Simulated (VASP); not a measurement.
SrOs2:

```
Sr Os
1.0
     4.13473    0.00000    0.00000
    -2.06737    3.58078    0.00000
     0.00000    0.00000    5.05279
Sr Os
1 2
Direct
  0.00000 0.00000 0.00000
  0.33333 0.66667 0.48582
  0.66667 0.33333 0.51418
```

| Quantity | Value |
| --- | --- |
| Program | VASP 6.6.1 |
| Task | relaxation of cell and atoms |
| Functional | PBE |
| Potentials or basis | VASP PAW PBE potentials, release 64 (Sr_sv, Os) |
| Cutoff | 600 eV |
| k mesh | 12 × 12 × 10 |
| Occupations | gaussian, width 0.1 eV |
| Spin | no spin polarisation |

At the start: pressure -0.5 GPa; volume 24.94 Å³/atom.

Q: How do energy, volume and symmetry change on relaxing?

A: Over 11 steps the energy falls by 2.3 meV/atom and the volume is 24.72 Å³/atom (-0.9 %); space group P-3m1 (No. 164, to 0.1 Å) before and after.

Step by step:
| step | energy change (eV) | largest force (eV/Å) | pressure (GPa) | volume (Å³) |
| --- | --- | --- | --- | --- |
| 1 | 0.0000 | 0.0904 | -0.48 | 74.81 |
| 2 | 0.0002 | 0.1373 | 0.90 | 74.00 |
| 3 | -0.0008 | 0.1121 | 0.17 | 74.42 |
| 4 | -0.0023 | 0.1092 | 0.19 | 74.30 |
| 5 | -0.0051 | 0.0504 | 0.24 | 73.94 |
| 6 | -0.0052 | 0.0200 | 0.25 | 73.83 |
| 7 | -0.0063 | 0.0082 | -0.03 | 74.02 |
| 8 | -0.0066 | 0.0283 | -0.29 | 74.20 |
| 9 | -0.0064 | 0.0189 | 0.48 | 73.93 |
| 10 | -0.0070 | 0.0060 | 0.08 | 74.07 |
| 11 | -0.0070 | 0.0067 | 0.01 | 74.16 |

Final structure:
```
Sr Os
1.0
     4.11237    0.00000    0.00000
    -2.05618    3.56141    0.00000
     0.00000    0.00000    5.06330
Sr Os
1 2
Direct
  0.00000 0.00000 0.00000
  0.33333 0.66667 0.47517
  0.66667 0.33333 0.52483
```

Cost: the PBE cell relaxation behind this (3 atoms in its input) needed 12 min of wall time on one MPI rank of Intel Xeon 6975P-C (Granite Rapids). Launch command: `mpirun -np 1 vasp_std > vasp.out`. The host was shared with other jobs.
